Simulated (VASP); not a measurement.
# MnSi (P2_13) in VASP: single point with PBE+U

Aim: the single point of MnSi with PBE+U.

Program: VASP 6.6.1. These are calculated values, not measurements. Logs are shortened: lines on timing, memory, paths and dates and some standing lists are left out, and cuts for length are marked.

## 1. The cell of the first run

It takes space group P2_13 (No. 198, cubic). The conventional cell has a = 4.558 Å, b = 4.558 Å, c = 4.558 Å, α = 90.00°, β = 90.00°, γ = 90.00°. Mn (site symmetry 3) has 7 Si at 2.31 to 2.54 Å and 6 Mn at 2.80 Å within 3.1 Å. Within 3.1 Å of Si (site symmetry 3) lie 7 Mn at 2.31 to 2.54 Å and 6 Si at 2.82 Å.

## 2. Single point, PBE+U, collinear spin, ferromagnetic start

Contents of INCAR:

```
SYSTEM = MnSi
ALGO = Normal ; EDIFF = 1E-6
ENCUT = 680 ; GGA = PE
GGA_COMPAT = .FALSE. ; ISIF = 2
ISMEAR = -1 ; ISPIN = 2
LASPH = .TRUE. ; LCHARG = .FALSE.
LDAU = .TRUE. ; LDAUJ = 0 0
LDAUL = 2 -1 ; LDAUPRINT = 1
LDAUTYPE = 2 ; LDAUU = 4.6 0
LMAXMIX = 4 ; LORBIT = 11
LREAL = .FALSE. ; LWAVE = .FALSE.
MAGMOM = 4.5 4.5 4.5 4.5 0 0 0 0 ; NBANDS = 52
NELM = 200 ; PREC = Accurate
SIGMA = 0.05
```

Contents of KPOINTS:

```
k-points
0
G
  5 5 5
  0 0 0
```

Contents of POSCAR:

```
MnSi
1.0
    4.5580000000      0.0000000000      0.0000000000
    0.0000000000      4.5580000000      0.0000000000
    0.0000000000      0.0000000000      4.5580000000
Mn Si
4 4
Direct
    0.1380000000      0.1380000000      0.1380000000
    0.3620000000      0.8620000000      0.6380000000
    0.6380000000      0.3620000000      0.8620000000
    0.8620000000      0.6380000000      0.3620000000
    0.8450000000      0.8450000000      0.8450000000
    0.6550000000      0.1550000000      0.3450000000
    0.3450000000      0.6550000000      0.1550000000
    0.1550000000      0.3450000000      0.6550000000
```

Potentials or basis: VASP PAW PBE potentials, release 64 (Mn_sv, Si).

Started as:

```console
$ cat potpaw_PBE.64/Mn_sv/POTCAR potpaw_PBE.64/Si/POTCAR > POTCAR
$ mpirun -np 1 vasp_std > vasp.out
```

OUTCAR:

```text
SYSTEM = MnSi
   EDIFF = 1E-6
   ENCUT = 680
   GGA = PE
   ISIF = 2
   ISMEAR = -1
   ISPIN = 2
   LASPH = .TRUE.
   LORBIT = 11
   LREAL = .FALSE.
   NELM = 200
   PREC = Accurate

 ion  position               nearest neighbor table
   1  0.138  0.138  0.138-   5 2.31   6 2.40   7 2.40   8 2.40   7 2.54   8 2.54   6 2.54
   2  0.362  0.862  0.638-   6 2.31   5 2.40   7 2.40   8 2.40   7 2.54   8 2.54   5 2.54
   3  0.638  0.362  0.862-   7 2.31   6 2.40   5 2.40   8 2.40   8 2.54   6 2.54   5 2.54
   4  0.862  0.638  0.362-   8 2.31   6 2.40   7 2.40   5 2.40   6 2.54   5 2.54   7 2.54
   5  0.845  0.845  0.845-   1 2.31   2 2.40   3 2.40   4 2.40   3 2.54   4 2.54   2 2.54   6 2.82
                             7 2.82   8 2.82   6 2.82   8 2.82   7 2.82
   6  0.655  0.155  0.345-   2 2.31   1 2.40   3 2.40   4 2.40   3 2.54   4 2.54   1 2.54   8 2.82
                             5 2.82   5 2.82   7 2.82   7 2.82   8 2.82
   7  0.345  0.655  0.155-   3 2.31   2 2.40   1 2.40   4 2.40   4 2.54   2 2.54   1 2.54   8 2.82
                             5 2.82   8 2.82   6 2.82   6 2.82   5 2.82
   8  0.155  0.345  0.655-   4 2.31   2 2.40   3 2.40   1 2.40   2 2.54   1 2.54   3 2.54   7 2.82
                             5 2.82   7 2.82   5 2.82   6 2.82   6 2.82

  LATTYP: Found a simple cubic cell.
 ALAT       =     4.5580000000

  Lattice vectors:

 A1 = (   4.5580000000,   0.0000000000,   0.0000000000)
 A2 = (   0.0000000000,   4.5580000000,   0.0000000000)
 A3 = (   0.0000000000,   0.0000000000,   4.5580000000)

Analysis of symmetry for initial positions (statically):
=====================================================================
 Subroutine PRICEL returns:
 Original cell was already a primitive cell.

 Routine SETGRP: Setting up the symmetry group for a
 simple cubic supercell.

 Subroutine GETGRP returns: Found 12 space group operations
 (whereof  3 operations were pure point group operations)
 out of a pool of 48 trial point group operations.

The static configuration has the point symmetry C_3 .
 The point group associated with its full space group is T   .

Analysis of symmetry for dynamics (positions and initial velocities):
=====================================================================
 Subroutine PRICEL returns:
 Original cell was already a primitive cell.

 Routine SETGRP: Setting up the symmetry group for a
 simple cubic supercell.

 Subroutine GETGRP returns: Found 12 space group operations
 (whereof  3 operations were pure point group operations)
 out of a pool of 48 trial point group operations.

The dynamic configuration has the point symmetry C_3 .
 The point group associated with its full space group is T   .

Analysis of structural, dynamic, and magnetic symmetry:
=====================================================================
 Subroutine PRICEL returns:
 Original cell was already a primitive cell.

 Routine SETGRP: Setting up the symmetry group for a
 simple cubic supercell.

 Subroutine GETGRP returns: Found 12 space group operations
 (whereof  3 operations were pure point group operations)
 out of a pool of 48 trial point group operations.

The overall configuration has the point symmetry C_3 .
 The point group associated with its full space group is T   .

 Subroutine INISYM returns: Found 12 space group operations
 (whereof  3 operations are pure point group operations),
 and found     1 'primitive' translations

----------------------------------------------------------------------------------------

                                     Primitive cell

  volume of cell :      94.6941
[... 105 lines left out ...]
   IMIX   =      4    mixing-type and parameters
     AMIX     =   0.40;   BMIX     =  1.00
     AMIX_MAG =   1.60;   BMIX_MAG =  1.00
  volume/ion in A,a.u.               =      11.84        79.88
  Fermi-wavevector in a.u.,A,eV,Ry     =   1.521382  2.874996 31.492103  2.314604
  Thomas-Fermi vector in A             =   2.630105
   LORBIT       =     11    0 simple, 1 ext, 2 COOP (PROOUT), +10 PAW based schemes
 LDA+U is selected, type is set to LDAUTYPE =  2
   angular momentum for each species LDAUL =     2   -1
   U (eV)           for each species LDAUU =   4.6  0.0
   J (eV)           for each species LDAUJ =   0.0  0.0
   GGA     = PE    functional components
   LHFCALC =     F    Hartree Fock is set to
   AEXX    =    0.0000 exact exchange contribution
   IVDW    =     0    specifies the selected vdW correction
   LEPSILON=     F    determine dielectric tensor
   LRPA    =     F    only Hartree local field effects (RPA)
 spin polarized calculation
  energy-cutoff  :      680.00
  volume of cell :       94.69
 maximum number of plane-waves:      3823
 NGX is ok and might be reduce to    40

 number of electron      75.9999908 magnetization       9.8307904

atom =   1  type =  1  l = 2

 onsite density matrix

spin component  1
[... 116 lines left out ...]
  o =  0.1455  v =  0.0000  0.0000  0.0000  0.0000  0.0000 -0.2611  0.4135 -0.4312  0.1524 -0.7428      0.0000  0.0000  0.0000  0.0000  0.0000  0.0000  0.0000  0.0000  0.0000  0.0000
  o =  0.1455  v =  0.0000  0.0000  0.0000  0.0000  0.0000 -0.3267 -0.0627  0.7428 -0.3894 -0.4312      0.0000  0.0000  0.0000  0.0000  0.0000  0.0000  0.0000  0.0000  0.0000  0.0000
  o =  0.1656  v =  0.0000  0.0000  0.0000  0.0000  0.0000  0.5774  0.5774 -0.0000 -0.5774 -0.0000      0.0000  0.0000  0.0000  0.0000  0.0000  0.0000  0.0000  0.0000  0.0000  0.0000
  o =  0.2026  v =  0.0000  0.0000  0.0000  0.0000  0.0000 -0.2607  0.6941  0.3742  0.4334  0.3497      0.0000  0.0000  0.0000  0.0000  0.0000  0.0000  0.0000  0.0000  0.0000  0.0000
  o =  0.2026  v =  0.0000  0.0000  0.0000  0.0000  0.0000 -0.6510  0.0997 -0.3497 -0.5513  0.3742      0.0000  0.0000  0.0000  0.0000  0.0000  0.0000  0.0000  0.0000  0.0000  0.0000
  o =  0.7707  v =  0.5774  0.5774 -0.0000 -0.5774 -0.0000  0.0000  0.0000  0.0000  0.0000  0.0000      0.0000  0.0000  0.0000  0.0000  0.0000  0.0000  0.0000  0.0000  0.0000  0.0000
  o =  0.7802  v = -0.0070 -0.1420 -0.7332 -0.1491  0.6481  0.0000  0.0000  0.0000  0.0000  0.0000      0.0000  0.0000  0.0000  0.0000  0.0000  0.0000  0.0000  0.0000  0.0000  0.0000
  o =  0.7802  v =  0.1680 -0.0901 -0.6481  0.0779 -0.7332  0.0000  0.0000  0.0000  0.0000  0.0000      0.0000  0.0000  0.0000  0.0000  0.0000  0.0000  0.0000  0.0000  0.0000  0.0000
  o =  0.8219  v = -0.6175  0.7478 -0.2018  0.1303 -0.0412  0.0000  0.0000  0.0000  0.0000  0.0000      0.0000  0.0000  0.0000  0.0000  0.0000  0.0000  0.0000  0.0000  0.0000  0.0000
  o =  0.8219  v = -0.5070 -0.2813  0.0412 -0.7883 -0.2018  0.0000  0.0000  0.0000  0.0000  0.0000      0.0000  0.0000  0.0000  0.0000  0.0000  0.0000  0.0000  0.0000  0.0000  0.0000

 number of electron      75.9999919 magnetization      10.7134156

 Free energy of the ion-electron system (eV)
  ---------------------------------------------------
  ext. energy  EPLUGINS =         0.00000000
  ---------------------------------------------------
  free energy    TOTEN  =       -44.08219093 eV

  energy without entropy =      -44.05524359  energy(sigma->0) =      -44.06871726

 E-fermi :  12.9691     XC(G=0): -12.6955

 val. band max:       12.9095600394   @ k =   0.2000   0.2000   0.2000
 cond. band min:      12.9716138337   @ k =   0.4000   0.4000   0.0000
 fundamental gap:      0.0620537943
 Fermi energy:        12.9690834094

 spin component 1

 k-point     1 :       0.0000    0.0000    0.0000
  band No.  band energies     occupation
      1     -67.8939      1.00000
      2     -67.8709      1.00000
      3     -67.8709      1.00000
      4     -67.8709      1.00000
      5     -36.7321      1.00000
      6     -36.7321      1.00000
[... 572 lines left out ...]
     49      17.6521      0.00000
     50      18.0677      0.00000
 Fermi energy:        12.9690834094

 spin component 2

 k-point     1 :       0.0000    0.0000    0.0000
  band No.  band energies     occupation
      1     -64.4560      1.00000
      2     -64.4298      1.00000
      3     -64.4298      1.00000
      4     -64.4298      1.00000
      5     -33.3915      1.00000
      6     -33.3915      1.00000
[... 572 lines left out ...]
     49      18.9721      0.00000
     50      19.3057      0.00000
 [bands above 50 left out]

------------------------ aborting loop because EDIFF is reached ----------------------------------------

  FORCE on cell =-STRESS in cart. coord.  units (eV):
  Direction    XX          YY          ZZ          XY          YZ          ZX
  --------------------------------------------------------------------------------------
  -------------------------------------------------------------------------------------
  Total       13.3860221     13.3860221     13.3860221      0.0000000      0.0000000      0.0000000
  in kB      226.4848513    226.4848513    226.4848513      0.0000000      0.0000000      0.0000000
  external PRESSURE =     226.4848513 kB  Pullay stress =       0.0000000 kB

 VOLUME and BASIS-vectors are now :
 -----------------------------------------------------------------------------
  energy-cutoff  :      680.00
  volume of cell :       94.69
      direct lattice vectors                 reciprocal lattice vectors
     4.558000000  0.000000000  0.000000000     0.219394471  0.000000000  0.000000000
     0.000000000  4.558000000  0.000000000     0.000000000  0.219394471  0.000000000
     0.000000000  0.000000000  4.558000000     0.000000000  0.000000000  0.219394471

 POSITION                                       TOTAL-FORCE (eV/Angst)
 -----------------------------------------------------------------------------------
      0.62900      0.62900      0.62900         0.391100      0.391100      0.391100
      1.65000      3.92900      2.90800        -0.391100     -0.391100      0.391100
      2.90800      1.65000      3.92900         0.391100     -0.391100     -0.391100
      3.92900      2.90800      1.65000        -0.391100      0.391100     -0.391100
      3.85151      3.85151      3.85151         0.030262      0.030262      0.030262
      2.98549      0.70649      1.57251        -0.030262     -0.030262      0.030262
      1.57251      2.98549      0.70649         0.030262     -0.030262     -0.030262
      0.70649      1.57251      2.98549        -0.030262      0.030262     -0.030262
 -----------------------------------------------------------------------------------
    total drift:                               -0.000001      0.000000     -0.000000

  FREE ENERGIE OF THE ION-ELECTRON SYSTEM (eV)
  ---------------------------------------------------
  free  energy   TOTEN  =       -44.0821909345 eV

  energy  without entropy=      -44.0552435916  energy(sigma->0) =      -44.06871726

 total charge

# of ion       s       p       d       tot
------------------------------------------
    1        2.194   6.081   4.806  13.081
    2        2.194   6.081   4.806  13.081
    3        2.194   6.081   4.806  13.081
    4        2.194   6.081   4.806  13.081
    5        0.756   0.926   0.000   1.682
    6        0.756   0.926   0.000   1.682
    7        0.756   0.926   0.000   1.682
    8        0.756   0.926   0.000   1.682
--------------------------------------------------
tot         11.800  28.029  19.224  59.052

 magnetization (x)

# of ion       s       p       d       tot
------------------------------------------
    1        0.002   0.002   3.100   3.104
    2        0.002   0.002   3.100   3.104
    3        0.002   0.002   3.100   3.104
    4        0.002   0.002   3.100   3.104
    5       -0.054  -0.158   0.000  -0.212
    6       -0.054  -0.158   0.000  -0.212
    7       -0.054  -0.158   0.000  -0.212
    8       -0.054  -0.158   0.000  -0.212
--------------------------------------------------
tot         -0.209  -0.624  12.401  11.568
```

Run time: 2.7 min. Hardware: 1 thread of Intel Xeon Platinum 8375C at 2.90GHz (Ice Lake), shared host; peak memory 0.33 GiB.

Results:

```yaml
Free_energy: -44.0822 eV
Pressure: 22.6 GPa
Largest_force: 0.677 eV/Å
Net_moment: 10.71 μB per cell
Site_moments: Mn +3.10; Si -0.21 μB
Valence_electrons_inside_the_program's_atomic_spheres: Mn 13.08; Si 1.68
```

Forces on the atoms (eV/Å):
```
Mn   0.391  0.391  0.391
Mn  -0.391 -0.391  0.391
Mn   0.391 -0.391 -0.391
Mn  -0.391  0.391 -0.391
Si   0.030  0.030  0.030
Si  -0.030 -0.030  0.030
Si   0.030 -0.030 -0.030
Si  -0.030  0.030 -0.030
```

Eigenvalues of the final occupation matrices:
| site | spin | trace | eigenvalues |
| --- | --- | --- | --- |
| site 1 d | 1 | 3.97 | 0.77 0.78 0.78 0.82 0.82 |
| site 1 d | 2 | 0.86 | 0.15 0.15 0.17 0.20 0.20 |
| site 2 d | 1 | 3.97 | 0.77 0.78 0.78 0.82 0.82 |
| site 2 d | 2 | 0.86 | 0.15 0.15 0.17 0.20 0.20 |
| site 3 d | 1 | 3.97 | 0.77 0.78 0.78 0.82 0.82 |
| site 3 d | 2 | 0.86 | 0.15 0.15 0.17 0.20 0.20 |
| site 4 d | 1 | 3.97 | 0.77 0.78 0.78 0.82 0.82 |
| site 4 d | 2 | 0.86 | 0.15 0.15 0.17 0.20 0.20 |

Caveat: the cell stands under pressure; the U is typed as a test and isn't derived for this compound.
